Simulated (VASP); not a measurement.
# LiGeN (P-1) in VASP: single point with PBE

Aim: the single point of LiGeN with PBE.

Everything below comes from runs of VASP 6.6.1. Logs are shortened: lines on timing, memory, paths and dates and some standing lists are left out, and cuts for length are marked.

## 1. The cell of the first run

The typed cell holds 3 atoms: a = 3.259 Å, b = 3.395 Å, c = 4.549 Å, α = 88.87°, β = 82.45°, γ = 72.17°.

## 2. Single point, PBE

INCAR reads:

```
SYSTEM = LiGeN
ALGO = Normal ; EDIFF = 1E-6
ENCUT = 520 ; GGA = PE
ISIF = 2 ; ISMEAR = 0
LASPH = .TRUE. ; LCHARG = .FALSE.
LREAL = .FALSE. ; LWAVE = .FALSE.
NBANDS = 18 ; NELM = 80
PREC = Accurate ; SIGMA = 0.1
```

KPOINTS reads:

```
k-points
0
G
  6 6 4
  0 0 0
```

POSCAR reads:

```
LiGeN
1.0
    3.2589996400      0.0000000000      0.0000000000
    1.0392666700      3.2318964500      0.0000000000
    0.5980202500     -0.0976513800      4.5085435900
Li Ge N
1 1 1
Direct
    0.5000000000      0.0000000000      0.0000000000
    0.5000000000      0.5000000000      0.5000000000
    0.5000000000      0.5000000000      0.0000000000
```

Potentials or basis: VASP PAW PBE potentials, release 64 (Li_sv, Ge_d, N).

The run is started by

```bash
> cat potpaw_PBE.64/Li_sv/POTCAR potpaw_PBE.64/Ge_d/POTCAR potpaw_PBE.64/N/POTCAR > POTCAR
> mpirun -np 1 vasp_std > vasp.out
```

OUTCAR:

```text
SYSTEM = LiGeN
   EDIFF = 1E-6
   ENCUT = 520
   GGA = PE
   ISIF = 2
   ISMEAR = 0
   LASPH = .TRUE.
   LREAL = .FALSE.
   NELM = 80
   PREC = Accurate

 ion  position               nearest neighbor table
   1  0.500  0.000  0.000-   3 1.70   3 1.70
   2  0.500  0.500  0.500-   3 2.27   3 2.27
   3  0.500  0.500  0.000-   1 1.70   1 1.70   2 2.27   2 2.27

  Warning from LATTYP: Got some problem with cell dimensions!
  Tried to take original basis but could not verify dimensions!
  LATTYP: Found a triclinic cell.
 ALAT       =     3.2589996400
 B/A-ratio  =     1.6501244277
 C/A-ratio  =     2.8907731913
 COS(alpha) =     0.0088139279
 COS(beta)  =     0.5347065912
 COS(gamma) =     0.7992677943

  Lattice vectors:

 A1 = (   3.2589996400,   0.0000000000,   0.0000000000)
 A2 = (   4.2982663100,   3.2318964500,   0.0000000000)
 A3 = (   5.0374861900,  -6.5614442800,   4.5085435900)

Analysis of symmetry for initial positions (statically):
=====================================================================
 Subroutine PRICEL returns:
 Original cell was already a primitive cell.

 Routine SETGRP: Setting up the symmetry group for a
 triclinic supercell.

 Subroutine GETGRP returns: Found  2 space group operations
 (whereof  2 operations were pure point group operations)
 out of a pool of  2 trial point group operations.

The static configuration has the point symmetry S_2 .

Analysis of symmetry for dynamics (positions and initial velocities):
=====================================================================
 Subroutine PRICEL returns:
 Original cell was already a primitive cell.

 Routine SETGRP: Setting up the symmetry group for a
 triclinic supercell.

 Subroutine GETGRP returns: Found  2 space group operations
 (whereof  2 operations were pure point group operations)
 out of a pool of  2 trial point group operations.

The dynamic configuration has the point symmetry S_2 .

 Subroutine INISYM returns: Found  2 space group operations
 (whereof  2 operations are pure point group operations),
 and found     1 'primitive' translations

----------------------------------------------------------------------------------------

                                     Primitive cell

  volume of cell :      47.4874
[... 86 lines left out ...]
   LNONCOLLINEAR =      F non collinear calculations
   LSORBIT =      F    spin-orbit coupling
   LASPH  =      T    aspherical Exc in radial PAW
   ENCUT  =  520.0 eV  38.22 Ry    6.18 a.u.   6.06  6.31  8.46*2*pi/ulx,y,z
   NELM   =     80;   NELMIN=  2; NELMDL= -5     # of ELM steps
   EDIFF  = 0.1E-05   stopping-criterion for ELM
   LREAL  =      F    real-space projection
   EDIFFG = 0.1E-04   stopping-criterion for IOM
   NSW    =      0    number of steps for IOM
   IBRION =     -1    ionic relax: 0-MD 1-quasi-New 2-CG
   NFREE  =      0    steps in history (QN), initial steepest desc. (CG)
   ISIF   =      2    stress and relaxation
   ISYM   =      2    0-nonsym 1-usesym 2-fastsym
   POTIM  = 0.5000    time-step for ionic-motion
   TEBEG  =    0.0;   TEEND  =   0.0 temperature during run
   PSTRESS=    0.0 pullay stress
   NELECT =      22.0000    total number of electrons
   NUPDOWN=      -1.0000    fix difference up-down
   EMIN   =  10.00;   EMAX   =-10.00  energy-range for DOS
   EFERMI =   0.00;   METHOD = LEGACY
   ISMEAR =     0;   SIGMA  =   0.10  broadening in eV -4-tet -1-fermi 0-gaus
   EFERMI_NEDOS =   21; number of points for ismear=-14 and -15
   IALGO  =     38    algorithm
   IMIX   =      4    mixing-type and parameters
     AMIX     =   0.40;   BMIX     =  1.00
     AMIX_MAG =   1.60;   BMIX_MAG =  1.00
  volume/ion in A,a.u.               =      15.83       106.82
  Fermi-wavevector in a.u.,A,eV,Ry     =   1.266747  2.393804 21.832544  1.604647
  Thomas-Fermi vector in A             =   2.399931
   LORBIT       =      0    0 simple, 1 ext, 2 COOP (PROOUT), +10 PAW based schemes
   GGA     = PE    functional components
   LHFCALC =     F    Hartree Fock is set to
   AEXX    =    0.0000 exact exchange contribution
   IVDW    =     0    specifies the selected vdW correction
   LEPSILON=     F    determine dielectric tensor
   LRPA    =     F    only Hartree local field effects (RPA)
 non-spin polarized calculation
 Gauss-broadening in eV      SIGMA  =   0.10
  energy-cutoff  :      520.00
  volume of cell :       47.49
 maximum number of plane-waves:      1291
   NGX = 13   NGY = 13   NGZ = 17

 number of electron      22.0000005 magnetization

 Free energy of the ion-electron system (eV)
  ---------------------------------------------------
  ext. energy  EPLUGINS =         0.00000000
  ---------------------------------------------------
  free energy    TOTEN  =       -12.67219622 eV

  energy without entropy =      -12.65964813  energy(sigma->0) =      -12.66592217

 E-fermi :   2.3736     XC(G=0):  -9.3317

 val. band max:        2.3622552046   @ k =  -0.1667   0.1667   0.5000
 cond. band min:       2.3845576511   @ k =   0.0000   0.3333   0.2500
 fundamental gap:      0.0223024465
 Fermi energy:         2.3735913022

 k-point     1 :       0.0000    0.0000    0.0000
  band No.  band energies     occupation
      1     -41.0643      2.00000
      2     -22.2639      2.00000
      3     -22.2378      2.00000
      4     -22.1814      2.00000
      5     -22.1738      2.00000
      6     -22.1603      2.00000
[... 481 lines left out ...]
      5     -22.1661      2.00000
      6     -22.1617      2.00000
[... 10 lines left out ...]
     17      13.4727      0.00000
     18      14.8713      0.00000

 [... further k-points ...]

------------------------ aborting loop because EDIFF is reached ----------------------------------------

  FORCE on cell =-STRESS in cart. coord.  units (eV):
  Direction    XX          YY          ZZ          XY          YZ          ZX
  --------------------------------------------------------------------------------------
  -------------------------------------------------------------------------------------
  Total       -0.5017833      6.1594371     -6.9621191      2.5909589      0.0522402     -0.9920742
  in kB      -16.9296821    207.8134170   -234.8951279     87.4164322      1.7625349    -33.4716195
  external PRESSURE =     -14.6704644 kB  Pullay stress =       0.0000000 kB

 VOLUME and BASIS-vectors are now :
 -----------------------------------------------------------------------------
  energy-cutoff  :      520.00
  volume of cell :       47.49
      direct lattice vectors                 reciprocal lattice vectors
     3.258999640  0.000000000  0.000000000     0.306842624 -0.098670028 -0.042837196
     1.039266670  3.231896450  0.000000000     0.000000000  0.309415854  0.006701695
     0.598020250 -0.097651380  4.508543590     0.000000000  0.000000000  0.221801116

 POSITION                                       TOTAL-FORCE (eV/Angst)
 -----------------------------------------------------------------------------------
      1.62950      0.00000      0.00000        -0.000000      0.000000      0.000000
      2.44814      1.56712      2.25427        -0.000000     -0.000000      0.000000
      2.14913      1.61595      0.00000         0.000000      0.000000      0.000000
 -----------------------------------------------------------------------------------
    total drift:                                0.000000      0.000000     -0.000000

  FREE ENERGIE OF THE ION-ELECTRON SYSTEM (eV)
  ---------------------------------------------------
  free  energy   TOTEN  =       -12.6721962205 eV

  energy  without entropy=      -12.6596481278  energy(sigma->0) =      -12.66592217
```

OSZICAR:

```text
N       E                     dE             d eps       ncg     rms          rms(c)
DAV:   1     0.153093069147E+03    0.15309E+03   -0.11415E+04  2928   0.248E+03
DAV:   2     0.630404672866E+01   -0.14679E+03   -0.14129E+03  3010   0.488E+02
DAV:   3    -0.150821319382E+02   -0.21386E+02   -0.21146E+02  3134   0.122E+02
DAV:   4    -0.175707328771E+02   -0.24886E+01   -0.24801E+01  5112   0.311E+01
DAV:   5    -0.176086459095E+02   -0.37913E-01   -0.37885E-01  3238   0.363E+00    0.116E+01
DAV:   6    -0.144394222545E+02    0.31692E+01   -0.61172E+01  3722   0.330E+01    0.950E+00
DAV:   7    -0.127574350888E+02    0.16820E+01   -0.12915E+01  3328   0.125E+01    0.238E+00
DAV:   8    -0.127688250635E+02   -0.11390E-01   -0.34508E-01  2876   0.334E+00    0.199E+00
DAV:   9    -0.127182851697E+02    0.50540E-01   -0.61277E-01  3484   0.262E+00    0.191E+00
DAV:  10    -0.126737291174E+02    0.44556E-01   -0.14621E-01  3082   0.189E+00    0.625E-01
DAV:  11    -0.126751755818E+02   -0.14465E-02   -0.81677E-03  3008   0.614E-01    0.607E-01
DAV:  12    -0.126730171358E+02    0.21584E-02   -0.41121E-03  2992   0.334E-01    0.323E-01
DAV:  13    -0.126722356782E+02    0.78146E-03   -0.26866E-03  3098   0.231E-01    0.961E-02
DAV:  14    -0.126721938518E+02    0.41826E-04   -0.61174E-04  3430   0.108E-01    0.835E-03
DAV:  15    -0.126721967105E+02   -0.28587E-05   -0.15513E-05  3210   0.273E-02    0.105E-02
DAV:  16    -0.126721962205E+02    0.48999E-06   -0.15720E-06  2006   0.837E-03
   1 F= -.12672196E+02 E0= -.12665922E+02  d E =-.125481E-01
```

Run time: 2.2 min. Hardware: 1 thread of AMD EPYC, shared host; peak memory 0.17 GiB.

Results:

```
Free energy            : -12.6722 eV
Band gap on the k mesh : zero (band 11 reaches 2.75 eV, above the bottom of band 12 at 1.84 eV)
```

Caveat: the cutoff is under 1.25 times the usual one of these potentials, so pressure, stress and relaxed cells hold a basis-set (Pulay) error.
